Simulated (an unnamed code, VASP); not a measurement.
**One calculation of CaPd, two programs**

INCAR

```
SYSTEM = CaPd
PREC = Accurate
ENCUT = 520
EDIFF = 1E-7
ISMEAR = 0
SIGMA = 0.1
LREAL = .False.
LASPH = .True.
NELM = 80
ALGO = Normal
ISIF = 2
LWAVE = .False.
LCHARG = .True.
GGA = CA
LELF = .True.
LVHAR = .True.
NBANDS = 17
```

File KPOINTS:

```
Automatic mesh
0
Gamma
  6 6 6
  0 0 0
```

POSCAR

```
CaPd
1.0
    3.5207125099     -0.0735370282     -0.0606885140
   -0.0735370282      3.5270119757      0.0003494157
   -0.0606885140      0.0003494157      3.4599940460
Ca Pd
1 1
Direct
    0.0114200000      0.9842000000      0.0334400000
    0.5180900000      0.5085300000      0.4908600000
```

Input for the unnamed code:

```yaml
crystal:
  lattice:
    - [3.5207125099197643, -0.07353702815195651, -0.06068851400159429]
    - [-0.07353702815195651, 3.5270119756764684, 0.00034941569173479195]
    - [-0.06068851400159429, 0.00034941569173479195, 3.4599940460017353]
  atoms:
    - { symbol: Ca, position: [0.01142, 0.9842, 0.03344] }
    - { symbol: Pd, position: [0.51809, 0.50853, 0.49086] }
basis:
  ecutwfc: 540.0
  xc_grid: 2
kpoints:
  mp_grid:
    grid: [6, 6, 6]
hamiltonian:
  xc: lda
scf:
  convergence:
    dr2_threshold: 1.0e-09
  occupations:
    method: gaussian
    width: 0.1
output:
  forces: true
  stress: true
```

Alike in both runs: task single point; functional LDA; k mesh 6 × 6 × 6; occupations gaussian, width 0.1 eV; no spin polarisation.

|  | VASP | unnamed code |
| --- | --- | --- |
| version | VASP 6.6.1 | unnamed code |
| potentials or method | VASP PAW LDA potentials, release 64 (Ca_sv, Pd), cutoff 520 eV | plane waves, PAW |
| valence electrons in the cell | 20 | 28 |

|  | VASP | unnamed code | unnamed code less VASP |
| --- | --- | --- | --- |
| pressure (GPa) | -3.5 | -3.8 | -0.28 |
| traceless stress, the component that is largest in VASP (GPa) | 1.09 | 1.07 | -0.025 |
| rms of the force components (eV/Å) | 0.217 | 0.211 | -0.0057 |

LDA's correlation is that of Perdew and Zunger in VASP and of Perdew and Wang (1992) in the unnamed code. Atom by atom the forces differ by 0.006 eV/Å (rms over components). VASP's potentials hold 20 valence electrons a cell and the unnamed code's 28, so a difference there can come from the potentials and not from the codes. The unnamed code's warnings: stress scf threshold loose.
